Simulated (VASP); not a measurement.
# AlZn3 (Pm-3n) in VASP: a series of runs

Aim: see how the results for AlZn3 move with the level of theory and the settings. Levels: r2SCAN, PBE. Tasks: single point, relaxation of cell and atoms.

Everything below comes from runs of VASP 6.6.1. Logs are shortened: lines on timing, memory, paths and dates and some standing lists are left out, and cuts for length are marked.

### Step 1. The cell of the first run

It takes space group Pm-3n (No. 223, cubic). The conventional cell has a = 5.040 Å, b = 5.040 Å, c = 5.040 Å, α = 90.00°, β = 90.00°, γ = 90.00°. Within 3.7 Å of Al (site symmetry m-3) lie 12 Zn at 2.82 Å. Zn (site symmetry -4m2) has 10 Zn at 2.52 to 3.09 Å and 4 Al at 2.82 Å within 3.3 Å.

### Step 2. Single point, r2SCAN

File POSCAR:

```
AlZn3
1.0
    5.0402626089      0.0000000000      0.0000000000
    0.0000000000      5.0402626089      0.0000000000
    0.0000000000      0.0000000000      5.0402626089
Al Zn
2 6
Direct
    0.0000000000      0.0000000000      0.0000000000
    0.5000000000      0.5000000000      0.5000000000
    0.2500000000      0.0000000000      0.5000000000
    0.5000000000      0.7500000000      0.0000000000
    0.7500000000      0.0000000000      0.5000000000
    0.5000000000      0.2500000000      0.0000000000
    0.0000000000      0.5000000000      0.7500000000
    0.0000000000      0.5000000000      0.2500000000
```

File INCAR.step1:

```
  ALGO = Normal
  EDIFF = 1E-4
  ENCUT = 520
  GGA = PE
  ISMEAR = 0
  LASPH = True
  LCHARG = False
  LREAL = False
  LWAVE = True
  NBANDS = 49
  NELM = 80
  PREC = Accurate
  SIGMA = 0.1
```

File INCAR.step2:

```
  ALGO = Normal
  EDIFF = 1E-6
  ENCUT = 520
  ISIF = 2
  ISMEAR = 0
  ISTART = 1
  LASPH = True
  LCHARG = True
  LELF = True
  LMIXTAU = True
  LREAL = False
  LVHAR = True
  LWAVE = False
  METAGGA = R2SCAN
  NBANDS = 49
  NELM = 80
  PREC = Accurate
  SIGMA = 0.1
```

File KPOINTS:

```
k-points
0
Gamma
  8 8 8
```

Potentials or basis: VASP PAW PBE potentials, release 64 (Al, Zn).

The run is started by

```console
cat potpaw_PBE.64/Al/POTCAR potpaw_PBE.64/Zn/POTCAR > POTCAR
cp INCAR.step1 INCAR
mpirun -np 1 vasp_std > vasp.out
cp INCAR.step2 INCAR
mpirun -np 1 vasp_std > vasp.out
```

OUTCAR:

```text
EDIFF = 1E-6
   ENCUT = 520
   ISIF = 2
   ISMEAR = 0
   ISTART = 1
   LASPH = True
   LREAL = False
   METAGGA = R2SCAN
   NELM = 80
   PREC = Accurate

 ion  position               nearest neighbor table
   1  0.000  0.000  0.000-   3 2.82   4 2.82   5 2.82   6 2.82   7 2.82   8 2.82   3 2.82   5 2.82
                             7 2.82   8 2.82   4 2.82   6 2.82
   2  0.500  0.500  0.500-   3 2.82   4 2.82   5 2.82   6 2.82   7 2.82   8 2.82   4 2.82   6 2.82
                             3 2.82   5 2.82   7 2.82   8 2.82
   3  0.250  0.000  0.500-   5 2.52   5 2.52   1 2.82   1 2.82   2 2.82   2 2.82
   4  0.500  0.750  0.000-   6 2.52   6 2.52   1 2.82   2 2.82   2 2.82   1 2.82
   5  0.750  0.000  0.500-   3 2.52   3 2.52   1 2.82   1 2.82   2 2.82   2 2.82
   6  0.500  0.250  0.000-   4 2.52   4 2.52   1 2.82   2 2.82   2 2.82   1 2.82
   7  0.000  0.500  0.750-   8 2.52   8 2.52   1 2.82   2 2.82   1 2.82   2 2.82
   8  0.000  0.500  0.250-   7 2.52   7 2.52   1 2.82   2 2.82   1 2.82   2 2.82

  LATTYP: Found a simple cubic cell.
 ALAT       =     5.0402626089

  Lattice vectors:

 A1 = (   5.0402626089,   0.0000000000,   0.0000000000)
 A2 = (   0.0000000000,   5.0402626089,   0.0000000000)
 A3 = (   0.0000000000,   0.0000000000,   5.0402626089)

Analysis of symmetry for initial positions (statically):
=====================================================================
 Subroutine PRICEL returns:
 Original cell was already a primitive cell.

 Routine SETGRP: Setting up the symmetry group for a
 simple cubic supercell.

 Subroutine GETGRP returns: Found 48 space group operations
 (whereof 24 operations were pure point group operations)
 out of a pool of 48 trial point group operations.

The static configuration has the point symmetry T_h .
 The point group associated with its full space group is O_h .

Analysis of symmetry for dynamics (positions and initial velocities):
=====================================================================
 Subroutine PRICEL returns:
 Original cell was already a primitive cell.

 Routine SETGRP: Setting up the symmetry group for a
 simple cubic supercell.

 Subroutine GETGRP returns: Found 48 space group operations
 (whereof 24 operations were pure point group operations)
 out of a pool of 48 trial point group operations.

The dynamic configuration has the point symmetry T_h .
 The point group associated with its full space group is O_h .

 Subroutine INISYM returns: Found 48 space group operations
 (whereof 24 operations are pure point group operations),
 and found     1 'primitive' translations

----------------------------------------------------------------------------------------

                                     Primitive cell

  volume of cell :     128.0441

  direct lattice vectors                    reciprocal lattice vectors
     5.040262609  0.000000000  0.000000000     0.198402361  0.000000000  0.000000000
     0.000000000  5.040262609  0.000000000     0.000000000  0.198402361  0.000000000
     0.000000000  0.000000000  5.040262609     0.000000000  0.000000000  0.198402361

  length of vectors
     5.040262609  5.040262609  5.040262609     0.198402361  0.198402361  0.198402361

  position of ions in fractional coordinates (direct lattice)
     0.000000000  0.000000000  0.000000000
     0.500000000  0.500000000  0.500000000
     0.250000000  0.000000000  0.500000000
     0.500000000  0.750000000  0.000000000
     0.750000000  0.000000000  0.500000000
     0.500000000  0.250000000  0.000000000
     0.000000000  0.500000000  0.750000000
     0.000000000  0.500000000  0.250000000

  ion indices of the primitive-cell ions
   primitive index   ion index
                 1           1
                 2           2
                 3           3
                 4           4
                 5           5
                 6           6
                 7           7
                 8           8

----------------------------------------------------------------------------------------

 KPOINTS: k-points

Automatic generation of k-mesh.
 Grid dimensions read from file:
 generate k-points for:    8    8    8

 Generating k-lattice:

  Cartesian coordinates                     Fractional coordinates (reciprocal lattice)
     0.024800295  0.000000000  0.000000000     0.125000000  0.000000000  0.000000000
     0.000000000  0.024800295  0.000000000     0.000000000  0.125000000  0.000000000
     0.000000000  0.000000000  0.024800295     0.000000000  0.000000000  0.125000000

  Length of vectors
     0.024800295  0.024800295  0.024800295

  Shift w.r.t. Gamma in fractional coordinates (k-lattice)
     0.000000000  0.000000000  0.000000000

 Subroutine IBZKPT returns following result:
 ===========================================

 Found     35 irreducible k-points:

 Following reciprocal coordinates:
            Coordinates               Weight
  0.000000  0.000000  0.000000      1.000000
  0.125000  0.000000  0.000000      6.000000
  0.250000  0.000000  0.000000      6.000000
  0.375000  0.000000  0.000000      6.000000
  0.500000  0.000000  0.000000      3.000000
  0.125000  0.125000  0.000000     12.000000
[... 16 lines left out ...]
  0.375000  0.375000  0.125000     24.000000
  0.500000  0.375000  0.125000     24.000000
 [... further k-points ...]
   k-points           NKPTS =     35   k-points in BZ     NKDIM =     35   number of bands    NBANDS=     49
   number of dos      NEDOS =    301   number of ions     NIONS =      8
   total plane-waves  NPLWV =  64000
   dimension x,y,z NGX =    40 NGY =   40 NGZ =   40
   dimension x,y,z NGXF=    80 NGYF=   80 NGZF=   80
   ions per type =               2   6
   NGX,Y,Z   is equivalent  to a cutoff of  13.19, 13.19, 13.19 a.u.
   NGXF,Y,Z  is equivalent  to a cutoff of  26.39, 26.39, 26.39 a.u.
 SYSTEM =  unknown system
   PREC   = accura    normal or accurate (medium, high low for compatibility)
   ISTART =      1    job   : 0-new  1-cont  2-samecut
   ICHARG =      0    charge: 1-file 2-atom 10-const
   ISPIN  =      1    spin polarized calculation?
   LNONCOLLINEAR =      F non collinear calculations
   LSORBIT =      F    spin-orbit coupling
   LASPH  =      T    aspherical Exc in radial PAW
   ENCUT  =  520.0 eV  38.22 Ry    6.18 a.u.   9.37  9.37  9.37*2*pi/ulx,y,z
   NELM   =     80;   NELMIN=  2; NELMDL=  0     # of ELM steps
   EDIFF  = 0.1E-05   stopping-criterion for ELM
   LREAL  =      F    real-space projection
   EDIFFG = 0.1E-04   stopping-criterion for IOM
   NSW    =      0    number of steps for IOM
   IBRION =     -1    ionic relax: 0-MD 1-quasi-New 2-CG
   NFREE  =      0    steps in history (QN), initial steepest desc. (CG)
   ISIF   =      2    stress and relaxation
   ISYM   =      2    0-nonsym 1-usesym 2-fastsym
   POTIM  = 0.5000    time-step for ionic-motion
   TEBEG  =    0.0;   TEEND  =   0.0 temperature during run
   PSTRESS=    0.0 pullay stress
   NELECT =      78.0000    total number of electrons
   NUPDOWN=      -1.0000    fix difference up-down
   EMIN   =  10.00;   EMAX   =-10.00  energy-range for DOS
   EFERMI =   0.00;   METHOD = LEGACY
   ISMEAR =     0;   SIGMA  =   0.10  broadening in eV -4-tet -1-fermi 0-gaus
   EFERMI_NEDOS =   21; number of points for ismear=-14 and -15
   IALGO  =     38    algorithm
   IMIX   =      4    mixing-type and parameters
     AMIX     =   0.40;   BMIX     =  1.00
     AMIX_MAG =   1.60;   BMIX_MAG =  1.00
  volume/ion in A,a.u.               =      16.01       108.01
  Fermi-wavevector in a.u.,A,eV,Ry     =   1.387778  2.622519 26.203822  1.925927
  Thomas-Fermi vector in A             =   2.511966
   LORBIT       =      0    0 simple, 1 ext, 2 COOP (PROOUT), +10 PAW based schemes
   METAGGA = R2SCAN    functional components
   LHFCALC =     F    Hartree Fock is set to
   AEXX    =    0.0000 exact exchange contribution
   IVDW    =     0    specifies the selected vdW correction
   LEPSILON=     F    determine dielectric tensor
   LRPA    =     F    only Hartree local field effects (RPA)
 non-spin polarized calculation
 Gauss-broadening in eV      SIGMA  =   0.10
  energy-cutoff  :      520.00
  volume of cell :      128.04
 maximum number of plane-waves:      3478
 NGX is ok and might be reduce to    40

 number of electron      78.0000141 magnetization

 Free energy of the ion-electron system (eV)
  ---------------------------------------------------
  ext. energy  EPLUGINS =         0.00000000
  ---------------------------------------------------
  free energy    TOTEN  =       -66.11658460 eV

  energy without entropy =      -66.09446355  energy(sigma->0) =      -66.10552407

 E-fermi :   4.1606     XC(G=0): -12.0197

 val. band max:        4.1603227620   @ k =   0.2500   0.2500   0.0000
 cond. band min:       4.1817325851   @ k =   0.5000   0.2500   0.1250
 fundamental gap:      0.0214098231
 Fermi energy:         4.1605886442

 k-point     1 :       0.0000    0.0000    0.0000
  band No.  band energies     occupation
      1      -6.8262      2.00000
      2      -4.5040      2.00000
      3      -4.5040      2.00000
      4      -4.3745      2.00000
      5      -4.3307      2.00000
      6      -4.2462      2.00000
[... 41 lines left out ...]
     48       7.4845      0.00000
     49       7.4845      0.00000

 k-point     2 :       0.1250    0.0000    0.0000
  band No.  band energies     occupation
      1      -6.7276      2.00000
      2      -4.5127      2.00000
      3      -4.4749      2.00000
      4      -4.4356      2.00000
      5      -4.3177      2.00000
      6      -4.2337      2.00000
[... 41 lines left out ...]
     48       8.4116      0.00000
     49       8.4116      0.00000

 k-point     3 :       0.2500    0.0000    0.0000
  band No.  band energies     occupation
      1      -6.4354      2.00000
      2      -4.5688      2.00000
      3      -4.5010      2.00000
      4      -4.4427      2.00000
      5      -4.2340      2.00000
      6      -4.2007      2.00000
[... 1081 lines left out ...]
     48      10.8733      0.00000
     49      11.4257      0.00000

 k-point    24 :       0.5000    0.3750    0.1250
  band No.  band energies     occupation
      1      -4.7387      2.00000
      2      -4.6413      2.00000
      3      -4.4492      2.00000
      4      -4.2514      2.00000
      5      -4.1102      2.00000
      6      -4.0960      2.00000
[... 41 lines left out ...]
     48      10.2611      0.00000
     49      11.6018      0.00000

 [... further k-points ...]

------------------------ aborting loop because EDIFF is reached ----------------------------------------

  FORCE on cell =-STRESS in cart. coord.  units (eV):
  Direction    XX          YY          ZZ          XY          YZ          ZX
  --------------------------------------------------------------------------------------
  -------------------------------------------------------------------------------------
  Total       -2.7586286     -2.7586286     -2.7586286     -0.0000000      0.0000000     -0.0000000
  in kB      -34.5178963    -34.5178963    -34.5178963     -0.0000000      0.0000000     -0.0000000
  external PRESSURE =     -34.5178963 kB  Pullay stress =       0.0000000 kB

 VOLUME and BASIS-vectors are now :
 -----------------------------------------------------------------------------
  energy-cutoff  :      520.00
  volume of cell :      128.04
      direct lattice vectors                 reciprocal lattice vectors
     5.040262609  0.000000000  0.000000000     0.198402361  0.000000000  0.000000000
     0.000000000  5.040262609  0.000000000     0.000000000  0.198402361  0.000000000
     0.000000000  0.000000000  5.040262609     0.000000000  0.000000000  0.198402361

 POSITION                                       TOTAL-FORCE (eV/Angst)
 -----------------------------------------------------------------------------------
      0.00000      0.00000      0.00000         0.000000      0.000000     -0.000000
      2.52013      2.52013      2.52013         0.000000      0.000000     -0.000000
      1.26007      0.00000      2.52013        -0.000000      0.000000      0.000000
      2.52013      3.78020      0.00000         0.000000      0.000000      0.000000
      3.78020      0.00000      2.52013         0.000000     -0.000000     -0.000000
      2.52013      1.26007      0.00000        -0.000000      0.000000     -0.000000
      0.00000      2.52013      3.78020        -0.000000     -0.000000     -0.000000
      0.00000      2.52013      1.26007         0.000000      0.000000     -0.000000
 -----------------------------------------------------------------------------------
    total drift:                               -0.000000     -0.000000      0.000000

  FREE ENERGIE OF THE ION-ELECTRON SYSTEM (eV)
  ---------------------------------------------------
  free  energy   TOTEN  =       -66.1165846015 eV

  energy  without entropy=      -66.0944635475  energy(sigma->0) =      -66.10552407
```

Wall time 6.2 min (1 thread of AMD EPYC 9R45 (Zen 5), shared host); peak memory 0.32 GiB.

Results:

```
Free energy            : -66.1166 eV
Pressure               : -3.5 GPa
Band gap on the k mesh : zero (bands 39 and 40 overlap by 7.94 eV)
```

Caveat: the cell stands under tension; the PAW data sets were made with another functional, which shifts forces and pressure a little.

### Step 3. Relaxation of cell and atoms, PBE

File INCAR:

```
SYSTEM = AlZn3
PREC = Accurate
ENCUT = 600
EDIFF = 1E-6
ISMEAR = 0
SIGMA = 0.1
LREAL = .FALSE.
LASPH = .TRUE.
NELM = 80
ALGO = Fast
ISIF = 3
LWAVE = .FALSE.
LCHARG = .FALSE.
GGA = PE
IBRION = 2
NSW = 100
EDIFFG = -0.01
```

File KPOINTS:

```
Automatic mesh
0
G
  8 8 8
  0 0 0
```

POSCAR, as its differences from that of step 2:

```diff
@@ -2,5 +2,5 @@
 1.0
-    5.0402626089      0.0000000000      0.0000000000
-    0.0000000000      5.0402626089      0.0000000000
-    0.0000000000      0.0000000000      5.0402626089
+    5.0375924976      0.0000000000      0.0000000000
+    0.0000000000      5.0375924976      0.0000000000
+    0.0000000000      0.0000000000      5.0375924976
 Al Zn
```

Potentials or basis: VASP PAW PBE potentials, release 64 (Al, Zn).

The run is started by

```console
cat potpaw_PBE.64/Al/POTCAR potpaw_PBE.64/Zn/POTCAR > POTCAR
mpirun -np 1 vasp_std > vasp.out
```

It took 2.7 min on 1 thread of AMD EPYC 9R45 (Zen 5), shared host; peak memory 0.33 GiB.

Results (log left out):

```
Free energy                           : -13.5832 eV
Relaxed volume                        : 16.05 Å³/atom
Relaxed cell                          : a = 5.045 Å, b = 5.045 Å, c = 5.045 Å, α = 90.00°, β = 90.00°, γ = 90.00°
Space group after relaxing (to 0.1 Å) : Pm-3n (No. 223)
Energy gained by relaxing             : 0.0 meV/atom
Ionic steps                           : 2
Pressure after relaxing               : -0.1 GPa
Band gap on the k mesh                : zero (bands 39 and 40 overlap by 7.55 eV)
```

The path:
```tsv
step	energy change (eV)	largest force (eV/Å)	pressure (GPa)	volume (Å³)
1	0.0000	0.0000	0.32	127.84
2	-0.0003	0.0000	-0.07	128.44
```

Final structure:
```xyz
8
Lattice="5.0454 0.0000 0.0000 0.0000 5.0454 0.0000 0.0000 0.0000 5.0454" Properties=species:S:1:pos:R:3 pbc="T T T"
Al    0.0000    0.0000    5.0454
Al    2.5227    2.5227    2.5227
Zn    1.2614    5.0454    2.5227
Zn    2.5227    3.7841    5.0454
Zn    3.7841    5.0454    2.5227
Zn    2.5227    1.2614    0.0000
Zn    0.0000    2.5227    3.7841
Zn    0.0000    2.5227    1.2614
```

Levels at points of the mesh, in eV from the Fermi level:
```csv
k point,band 37,band 38,band 39,band 40,band 41,band 42
"(0.00, 0.00, 0.00)",-3.87,1.00,1.00,1.28,1.28,1.28
"(0.50, 0.00, 0.00)",-2.26,-2.26,-1.94,-1.94,2.70,2.70
"(0.50, 0.50, 0.00)",-1.26,-1.26,-0.79,-0.79,-0.46,0.03
"(0.50, 0.50, 0.50)",-5.31,-5.31,5.61,5.61,5.61,5.61
```

The gap in the log of VASP goes by the Fermi energy; the results here count the filled bands.